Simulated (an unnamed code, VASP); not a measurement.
ZnCd2Te3 in VASP and in the unnamed code

```
CELL_PARAMETERS angstrom
4.58485 0.00172 -0.00264
-0.00348 -9.17052 -0.01874
-2.28535 2.27219 -9.66369
ATOMIC_POSITIONS crystal
Zn 0.49611 0.75066 0.99984
Zn 0.49874 0.25051 0.00043
Cd 0.16060 0.58170 0.32501
Cd 0.16396 0.08134 0.32533
Cd 0.83977 0.91894 0.67498
Cd 0.83979 0.41862 0.67443
Te 0.92276 0.71208 0.85009
Te 0.92453 0.21229 0.85058
Te 0.25234 0.87459 0.50002
Te 0.25192 0.37458 0.49975
Te 0.57334 0.53748 0.14962
Te 0.57614 0.03721 0.14992
```

Change from the starting cell: cell x2, atoms moved at random (sigma 0.1 Å) and cell strained at random (1.5 %), then relaxed without symmetry.

Alike in both runs: functional PBE; k mesh 4 × 2 × 4; occupations gaussian, width 0.1 eV; no spin polarisation.

The unnamed code relaxed the structure, and its values are those at the end. VASP's run is a single point on that final structure, the one shown.

|  | VASP | unnamed code |
| --- | --- | --- |
| version | VASP 6.6.1 | unnamed code |
| potentials or method | VASP PAW PBE potentials, release 64 (Zn, Cd, Te) | scalar-relativistic, plane waves, PAW |
| plane-wave cutoff (eV) | 520 | 420 |
| valence electrons in the cell | 108 | 200 |

```tsv
	VASP	unnamed code	unnamed code less VASP
gap on the k mesh at the Fermi level (eV)	0.67	0.67	+0.002
least direct gap on the mesh (eV)	0.67	0.67	+0.002
pressure (GPa)	0.2	0.1	-0.10
rms of the force components (eV/Å)	0.008	0.007	-0.0015
```

VASP's potentials hold 108 valence electrons a cell and the unnamed code's 200, so a difference there can come from the potentials and not from the codes.

Spin-orbit coupling is off throughout.

Time and hardware:

- unnamed code: 135 s of wall time on 4 threads of an Intel Xeon Platinum 8259CL (Skylake/Cascade Lake), started by `dft run input.yaml --threads 4 --pin off --max-ram 8192MiB --backend cpu --events-out ev --progress --plain --runs-dir out`.

Each time is that of a single run on a shared host, so it is rough. The unnamed code's time covers its whole relaxation, of 4 steps. The unnamed code was a development build.
